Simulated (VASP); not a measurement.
# Si16Ge (a cell with a defect) in VASP: a series of runs

Si16Ge (a cell with a defect) is run at these levels: PBE; tasks: single point.

Everything below comes from runs of VASP 6.6.1. Logs are shortened: lines on timing, memory, paths and dates and some standing lists are left out, and cuts for length are marked.

## (1) The cell of the first run

The cell holds a defect, 17 atoms: a = 7.679 Å, b = 7.679 Å, c = 7.679 Å, α = 60.00°, β = 60.00°, γ = 60.00°.

## (2) Single point, PBE

INCAR

```
SYSTEM = Si16Ge
  PREC = Accurate
  ENCUT = 410
  EDIFF = 1E-6
  ISMEAR = 0
  SIGMA = 0.02
  LREAL = .False.
  LASPH = .True.
  NELM = 120
  ALGO = Normal
  ISIF = 2
  LWAVE = .False.
  LCHARG = .False.
  GGA = PE
  NBANDS = 53
  GGA_COMPAT = .False.
```

KPOINTS

```
regular mesh
0
Gamma
  2 2 2
  0 0 0
```

POSCAR

```
Si16Ge
1.0
    0.0000000000      5.4300000000      5.4300000000
    5.4300000000      0.0000000000      5.4300000000
    5.4300000000      5.4300000000      0.0000000000
Si Ge
16 1
Direct
    0.0119619705     -0.0347069061      0.0126378453
    0.1271881215      0.1068273481      0.1277746777
    0.0178304788     -0.0023829650      0.4980787293
    0.1592224678      0.1129259669      0.6132585635
   -0.0247655617      0.4753620626     -0.0241635359
    0.1018142726      0.6019358195      0.1024518416
    0.0119767956      0.5120766114      0.4658561694
    0.1271863720      0.6273081031      0.6073009208
    0.4975025783     -0.0023747698      0.0184296501
    0.6127167587      0.1128587477      0.1598683241
    0.5226929098      0.0228260589      0.5232750460
    0.6492525783      0.1493796501      0.6498691529
    0.4651590239      0.5120728361      0.0126538674
    0.6067034070      0.6273080110      0.1277730203
    0.4974943831      0.5179564457      0.4980785451
    0.6127879374      0.6593676796      0.6132573665
    0.8124104972      0.3125561694      0.8131134438
```

Potentials or basis: VASP PAW PBE potentials, release 64 (Si, Ge_d).

Launch:

```
$ cat potpaw_PBE.64/Si/POTCAR potpaw_PBE.64/Ge_d/POTCAR > POTCAR
$ mpirun -np 1 vasp_std > vasp.out
```

OUTCAR:

```text
SYSTEM = Si16Ge
   PREC = Accurate
   ENCUT = 410
   EDIFF = 1E-6
   ISMEAR = 0
   LREAL = .False.
   LASPH = .True.
   NELM = 120
   ISIF = 2
   GGA = PE

 ion  position               nearest neighbor table
   1  0.012  0.965  0.013-   6 2.32   2 2.33  17 2.45  10 2.51   4 2.51
   2  0.127  0.107  0.128-   3 2.33   9 2.33   1 2.33   5 2.34
   3  0.018  0.998  0.498-   2 2.33   8 2.33   4 2.33  12 2.34
   4  0.159  0.113  0.613-  11 2.32   3 2.33  17 2.45   7 2.51   1 2.51
   5  0.975  0.475  0.976-  14 2.34   2 2.34   8 2.34   6 2.38
   6  0.102  0.602  0.102-  13 2.32   1 2.32   7 2.32   5 2.38
   7  0.012  0.512  0.466-   6 2.32   8 2.33  17 2.45   4 2.51  16 2.51
   8  0.127  0.627  0.607-  15 2.33   3 2.33   7 2.33   5 2.34
   9  0.498  0.998  0.018-   2 2.33  14 2.33  10 2.33  12 2.34
  10  0.613  0.113  0.160-  11 2.32   9 2.33  17 2.45  13 2.51   1 2.51
  11  0.523  0.023  0.523-  10 2.32  16 2.32   4 2.32  12 2.38
  12  0.649  0.149  0.650-   9 2.34  15 2.34   3 2.34  11 2.38
  13  0.465  0.512  0.013-   6 2.32  14 2.33  17 2.45  10 2.51  16 2.51
  14  0.607  0.627  0.128-  15 2.33   9 2.33  13 2.33   5 2.34
  15  0.497  0.518  0.498-  14 2.33   8 2.33  16 2.33  12 2.34
  16  0.613  0.659  0.613-  11 2.32  15 2.33  17 2.45   7 2.51  13 2.51
  17  0.812  0.313  0.813-  10 2.45  16 2.45   4 2.45  13 2.45   1 2.45   7 2.45

  LATTYP: Found a face centered cubic cell.
 ALAT       =    10.8600000000

  Lattice vectors:

 A1 = (   0.0000000000,   5.4300000000,   5.4300000000)
 A2 = (   5.4300000000,   0.0000000000,   5.4300000000)
 A3 = (   5.4300000000,   5.4300000000,   0.0000000000)

Analysis of symmetry for initial positions (statically):
=====================================================================
 Subroutine PRICEL returns:
 Original cell was already a primitive cell.

 Routine SETGRP: Setting up the symmetry group for a
 face centered cubic supercell.

 Subroutine GETGRP returns: Found  1 space group operations
 (whereof  1 operations were pure point group operations)
 out of a pool of 48 trial point group operations.

The static configuration has the point symmetry C_1 .

Analysis of symmetry for dynamics (positions and initial velocities):
=====================================================================
 Subroutine PRICEL returns:
 Original cell was already a primitive cell.

 Routine SETGRP: Setting up the symmetry group for a
 face centered cubic supercell.

 Subroutine GETGRP returns: Found  1 space group operations
 (whereof  1 operations were pure point group operations)
 out of a pool of 48 trial point group operations.

The dynamic configuration has the point symmetry C_1 .

 Subroutine INISYM returns: Found  1 space group operations
 (whereof  1 operations are pure point group operations),
 and found     1 'primitive' translations

----------------------------------------------------------------------------------------

                                     Primitive cell

  volume of cell :     320.2060

  direct lattice vectors                    reciprocal lattice vectors
     0.000000000  5.430000000  5.430000000    -0.092081031  0.092081031  0.092081031
     5.430000000  0.000000000  5.430000000     0.092081031 -0.092081031  0.092081031
     5.430000000  5.430000000  0.000000000     0.092081031  0.092081031 -0.092081031

  length of vectors
     7.679179644  7.679179644  7.679179644     0.159489025  0.159489025  0.159489025

  position of ions in fractional coordinates (direct lattice)
     0.011961971  0.965293094  0.012637845
     0.127188121  0.106827348  0.127774678
     0.017830479  0.997617035  0.498078729
     0.159222468  0.112925967  0.613258563
     0.975234438  0.475362063  0.975836464
     0.101814273  0.601935819  0.102451842
[... 9 lines left out ...]
     0.612787937  0.659367680  0.613257367
     0.812410497  0.312556169  0.813113444

  ion indices of the primitive-cell ions
   primitive index   ion index
                 1           1
                 2           2
                 3           3
                 4           4
                 5           5
                 6           6
[... 9 lines left out ...]
                16          16
                17          17

----------------------------------------------------------------------------------------

 KPOINTS: regular mesh

Automatic generation of k-mesh.
 Grid dimensions read from file:
 generate k-points for:    2    2    2

 Generating k-lattice:

  Cartesian coordinates                     Fractional coordinates (reciprocal lattice)
    -0.046040516  0.046040516  0.046040516     0.500000000  0.000000000  0.000000000
     0.046040516 -0.046040516  0.046040516     0.000000000  0.500000000  0.000000000
     0.046040516  0.046040516 -0.046040516     0.000000000  0.000000000  0.500000000

  Length of vectors
     0.079744512  0.079744512  0.079744512

  Shift w.r.t. Gamma in fractional coordinates (k-lattice)
     0.000000000  0.000000000  0.000000000

 Subroutine IBZKPT returns following result:
 ===========================================

 Found      8 irreducible k-points:

 Following reciprocal coordinates:
            Coordinates               Weight
  0.000000  0.000000  0.000000      1.000000
  0.500000  0.000000  0.000000      1.000000
  0.000000  0.500000  0.000000      1.000000
  0.000000  0.000000  0.500000      1.000000
  0.500000  0.500000  0.500000      1.000000
  0.500000  0.500000  0.000000      1.000000
  0.000000  0.500000  0.500000      1.000000
  0.500000  0.000000  0.500000      1.000000
   k-points           NKPTS =      8   k-points in BZ     NKDIM =      8   number of bands    NBANDS=     53
   number of dos      NEDOS =    301   number of ions     NIONS =     17
   total plane-waves  NPLWV = 157464
   dimension x,y,z NGX =    54 NGY =   54 NGZ =   54
   dimension x,y,z NGXF=   108 NGYF=  108 NGZF=  108
   ions per type =              16   1
   NGX,Y,Z   is equivalent  to a cutoff of  11.69, 11.69, 11.69 a.u.
   NGXF,Y,Z  is equivalent  to a cutoff of  23.38, 23.38, 23.38 a.u.
 SYSTEM =  Si16Ge
   PREC   = accura    normal or accurate (medium, high low for compatibility)
   ISTART =      0    job   : 0-new  1-cont  2-samecut
   ICHARG =      2    charge: 1-file 2-atom 10-const
   ISPIN  =      1    spin polarized calculation?
   LNONCOLLINEAR =      F non collinear calculations
   LSORBIT =      F    spin-orbit coupling
   LASPH  =      T    aspherical Exc in radial PAW
   ENCUT  =  410.0 eV  30.13 Ry    5.49 a.u.  12.68 12.68 12.68*2*pi/ulx,y,z
   NELM   =    120;   NELMIN=  2; NELMDL= -5     # of ELM steps
   EDIFF  = 0.1E-05   stopping-criterion for ELM
   LREAL  =      F    real-space projection
   EDIFFG = 0.1E-04   stopping-criterion for IOM
   NSW    =      0    number of steps for IOM
   IBRION =     -1    ionic relax: 0-MD 1-quasi-New 2-CG
   NFREE  =      0    steps in history (QN), initial steepest desc. (CG)
   ISIF   =      2    stress and relaxation
   ISYM   =      2    0-nonsym 1-usesym 2-fastsym
   POTIM  = 0.5000    time-step for ionic-motion
   TEBEG  =    0.0;   TEEND  =   0.0 temperature during run
   PSTRESS=    0.0 pullay stress
   NELECT =      78.0000    total number of electrons
   NUPDOWN=      -1.0000    fix difference up-down
   EMIN   =  10.00;   EMAX   =-10.00  energy-range for DOS
   EFERMI =   0.00;   METHOD = LEGACY
   ISMEAR =     0;   SIGMA  =   0.02  broadening in eV -4-tet -1-fermi 0-gaus
   EFERMI_NEDOS =   21; number of points for ismear=-14 and -15
   IALGO  =     38    algorithm
   IMIX   =      4    mixing-type and parameters
     AMIX     =   0.40;   BMIX     =  1.00
     AMIX_MAG =   1.60;   BMIX_MAG =  1.00
  volume/ion in A,a.u.               =      18.84       127.11
  Fermi-wavevector in a.u.,A,eV,Ry     =   1.022421  1.932096 14.222785  1.045345
  Thomas-Fermi vector in A             =   2.156100
   LORBIT       =      0    0 simple, 1 ext, 2 COOP (PROOUT), +10 PAW based schemes
   GGA     = PE    functional components
   LHFCALC =     F    Hartree Fock is set to
   AEXX    =    0.0000 exact exchange contribution
   IVDW    =     0    specifies the selected vdW correction
   LEPSILON=     F    determine dielectric tensor
   LRPA    =     F    only Hartree local field effects (RPA)
 non-spin polarized calculation
 Gauss-broadening in eV      SIGMA  =   0.02
  energy-cutoff  :      410.00
  volume of cell :      320.21
 maximum number of plane-waves:      6062
 NGX is ok and might be reduce to    54

 number of electron      78.0000004 magnetization

 Free energy of the ion-electron system (eV)
  ---------------------------------------------------
  ext. energy  EPLUGINS =         0.00000000
  ---------------------------------------------------
  free energy    TOTEN  =       -86.34963221 eV

  energy without entropy =      -86.34963221  energy(sigma->0) =      -86.34963221

 E-fermi :   6.6388     XC(G=0):  -9.7734

 val. band max:        6.5652194495   @ k =   0.5000   0.5000   0.5000
 cond. band min:       6.7136864208   @ k =   0.0000   0.0000   0.0000
 fundamental gap:      0.1484669713
 Fermi energy:         6.6388197894

 k-point     1 :       0.0000    0.0000    0.0000
  band No.  band energies     occupation
      1     -17.9089      2.00000
      2     -17.9089      2.00000
      3     -17.7790      2.00000
      4     -17.7789      2.00000
      5     -17.7732      2.00000
      6      -6.3379      2.00000
[... 43 lines left out ...]
     50       8.6139      0.00000
     51       8.8290      0.00000

 k-point     2 :       0.5000    0.0000    0.0000
  band No.  band energies     occupation
      1     -17.9089      2.00000
      2     -17.9089      2.00000
      3     -17.7790      2.00000
      4     -17.7790      2.00000
      5     -17.7732      2.00000
      6      -5.9102      2.00000
[... 43 lines left out ...]
     50       9.7393      0.00000
     51      10.1035      0.00000

 k-point     3 :       0.0000    0.5000    0.0000
  band No.  band energies     occupation
      1     -17.9089      2.00000
      2     -17.9089      2.00000
      3     -17.7790      2.00000
      4     -17.7790      2.00000
      5     -17.7732      2.00000
      6      -5.9103      2.00000
[... 43 lines left out ...]
     50       9.7393      0.00000
     51      10.1041      0.00000

 k-point     4 :       0.0000    0.0000    0.5000
  band No.  band energies     occupation
      1     -17.9089      2.00000
      2     -17.9089      2.00000
      3     -17.7790      2.00000
      4     -17.7790      2.00000
      5     -17.7732      2.00000
      6      -5.9100      2.00000
[... 43 lines left out ...]
     50       9.7391      0.00000
     51      10.1031      0.00000

 k-point     5 :       0.5000    0.5000    0.5000
  band No.  band energies     occupation
      1     -17.9089      2.00000
      2     -17.9089      2.00000
      3     -17.7790      2.00000
      4     -17.7790      2.00000
      5     -17.7732      2.00000
      6      -5.9861      2.00000
[... 43 lines left out ...]
     50       9.8358      0.00000
     51      10.0652      0.00000

 k-point     6 :       0.5000    0.5000    0.0000
  band No.  band energies     occupation
      1     -17.9089      2.00000
      2     -17.9089      2.00000
      3     -17.7790      2.00000
      4     -17.7789      2.00000
      5     -17.7732      2.00000
      6      -5.8001      2.00000
[... 43 lines left out ...]
     50      10.3874      0.00000
     51      10.4223      0.00000

 k-point     7 :       0.0000    0.5000    0.5000
  band No.  band energies     occupation
      1     -17.9089      2.00000
      2     -17.9089      2.00000
      3     -17.7790      2.00000
      4     -17.7789      2.00000
      5     -17.7732      2.00000
      6      -5.8003      2.00000
[... 43 lines left out ...]
     50      10.3876      0.00000
     51      10.4216      0.00000

 k-point     8 :       0.5000    0.0000    0.5000
  band No.  band energies     occupation
      1     -17.9089      2.00000
      2     -17.9089      2.00000
      3     -17.7790      2.00000
      4     -17.7789      2.00000
      5     -17.7732      2.00000
      6      -5.8003      2.00000
[... 43 lines left out ...]
     50      10.3876      0.00000
     51      10.4215      0.00000
 [bands above 51 left out]

------------------------ aborting loop because EDIFF is reached ----------------------------------------

  FORCE on cell =-STRESS in cart. coord.  units (eV):
  Direction    XX          YY          ZZ          XY          YZ          ZX
  --------------------------------------------------------------------------------------
  -------------------------------------------------------------------------------------
  Total       10.8171576     10.8172069     10.8171123     -1.2882902     -1.2842231     -1.2835001
  in kB       54.1245446     54.1247912     54.1243177     -6.4460669     -6.4257166     -6.4220993
  external PRESSURE =      54.1245511 kB  Pullay stress =       0.0000000 kB

 VOLUME and BASIS-vectors are now :
 -----------------------------------------------------------------------------
  energy-cutoff  :      410.00
  volume of cell :      320.21
      direct lattice vectors                 reciprocal lattice vectors
     0.000000000  5.430000000  5.430000000    -0.092081031  0.092081031  0.092081031
     5.430000000  0.000000000  5.430000000     0.092081031 -0.092081031  0.092081031
     5.430000000  5.430000000  0.000000000     0.092081031  0.092081031 -0.092081031

 POSITION                                       TOTAL-FORCE (eV/Angst)
 -----------------------------------------------------------------------------------
      5.31016      0.13358      5.30649         0.006167     -0.020327      0.010852
      1.27389      1.38445      1.27070        -0.004206      0.008508     -0.003902
      8.12163      2.80139      5.51388        -0.007906      0.004372      0.004442
      3.94318      4.19457      1.47777         0.018293     -0.003791     -0.010247
      7.88001     10.59432      7.87674        -0.006388     -0.006005     -0.006174
      3.82482      1.10917      3.82136         0.004367      0.003668      0.001454
[... 9 lines left out ...]
      6.91035      6.65743      6.90781        -0.004919      0.019015     -0.010587
      6.11239      8.82659      6.10857        -0.001186     -0.000791      0.000909
 -----------------------------------------------------------------------------------
    total drift:                                0.000047      0.000029      0.000029

  FREE ENERGIE OF THE ION-ELECTRON SYSTEM (eV)
  ---------------------------------------------------
  free  energy   TOTEN  =       -86.3496322111 eV

  energy  without entropy=      -86.3496322073  energy(sigma->0) =      -86.34963221
```

Run time: 3.2 min. Hardware: 1 thread of Intel Xeon 8481C, shared host; peak memory 0.4 GiB.

What came out:

```yaml
Free_energy: -86.3496 eV
Pressure: 5.4 GPa
Largest_force: 0.024 eV/Å
Band_gap_on_the_k_mesh: 0.15 eV
```

Forces in eV/Å, atoms in the order of the input:
```
Si   0.006 -0.020  0.011
Si  -0.004  0.009 -0.004
Si  -0.008  0.004  0.004
Si   0.018 -0.004 -0.010
Si  -0.006 -0.006 -0.006
Si   0.004  0.004  0.001
Si   0.006  0.005 -0.016
Si  -0.003 -0.003  0.009
Si   0.005  0.005 -0.010
Si  -0.009 -0.008  0.016
Si  -0.001 -0.001 -0.004
Si   0.005  0.005  0.006
Si  -0.020  0.006  0.012
Si   0.009 -0.004 -0.004
Si   0.005 -0.008  0.005
Si  -0.005  0.019 -0.011
Ge  -0.001 -0.001  0.001
```

Caveat: the k points lie up to 0.50 Å⁻¹ apart.

(Part 1 of 2 ends here.)
